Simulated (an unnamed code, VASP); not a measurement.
Two plane-wave programs on Fe

The input INCAR:

```
SYSTEM = Fe
PREC = Accurate ; ENCUT = 600
EDIFF = 1E-6 ; ISMEAR = -1
SIGMA = 0.05 ; LREAL = .False.
LASPH = .True. ; NELM = 200
ALGO = Normal ; ISIF = 2
LWAVE = .False. ; LCHARG = .True.
ISPIN = 2 ; MAGMOM = 1.626 -1.626
LORBIT = 11 ; LMAXMIX = 4
GGA = B5 ; ALDAX = 1.0
AGGAX = 1.0 ; AGGAC = 1.0
ALDAC = 0.0 ; LELF = .True.
LVHAR = .True. ; NBANDS = 19
GGA_COMPAT = .False.
```

Contents of KPOINTS:

```
regular mesh
0
Gamma
  14 14 10
  0 0 0
```

The input POSCAR:

```
Fe
1.0
    2.4840793951      0.0000000000      0.0000000000
    0.0000000000      2.4840793951      0.0000000000
    0.0000000000      0.0000000000      3.8090011651
Fe
2
Direct
    0.0000000000      1.0000000000      0.0000000000
    0.5000000000      0.5000000000      0.5000000000
```

Input for the unnamed code:

```yaml
crystal:
  lattice:
    - [2.4840793951, 0.0, 0.0]
    - [0.0, 2.4840793951, 0.0]
    - [0.0, 0.0, 3.8090011651]
  atoms:
    - { symbol: Fe, position: [0.0, 1.0, 0.0], spin: 1.626 }
    - { symbol: Fe, position: [0.5, 0.5, 0.5], spin: -1.626 }
hamiltonian:
  xc: blyp
  pseudopotentials:
    kind: paw
    paw:
      Fe: "pseudopotentials/Fe.paw"
basis:
  ecutwfc: 420
  fft_grid_basis: typed
kpoints:
  mp_grid: { grid: [14, 14, 10], shift: [0, 0, 0] }
magnetization:
  spin_polarized: true
scf:
  occupations: { method: fermi_dirac, width: 0.05 }
  lower_state_search: "off"
output:
  stress: true
```

Alike in both runs: task single point; functional BLYP; k mesh 14 × 14 × 10; occupations fermi-dirac, width 0.05 eV; collinear spin.

```csv
,VASP,unnamed code
version,VASP 6.6.1,unnamed code
potentials or method,"VASP PAW PBE potentials, release 64 (Fe)","plane waves (420 eV) with PAW, scalar-relativistic"
plane-wave cutoff (eV),600,420
valence electrons in the cell,16,32
```

The unnamed code gave:

| Quantity | Value |
| --- | --- |
| pressure (GPa) | -6.3 |
| traceless stress, the component that is largest in VASP (GPa) | 1.13 |
| net moment per atom (μB) | 0.00 |
| size of the moment on the site where the two differ most (μB) | 1.75 |

Which values does VASP return?

Pressure (GPa): -6.2; traceless stress, the component that is largest in VASP (GPa): 1.22; net moment per atom (μB): 0.00; size of the moment on the site where the two differ most (μB): 1.77.

VASP's potentials were made for PBE, not for BLYP. Site moments also hang on the region over which each program counts them. VASP's potentials hold 16 valence electrons a cell and the unnamed code's 32, so a difference there can come from the potentials and not from the codes.

Cost of the runs:

- unnamed code: 6.3 s of wall time on 2 threads of an Intel Xeon 6975P-C (Granite Rapids).

Each run was timed once on a shared host, so it is rough. A run may also have computed things that aren't shown. The unnamed code was a development build.
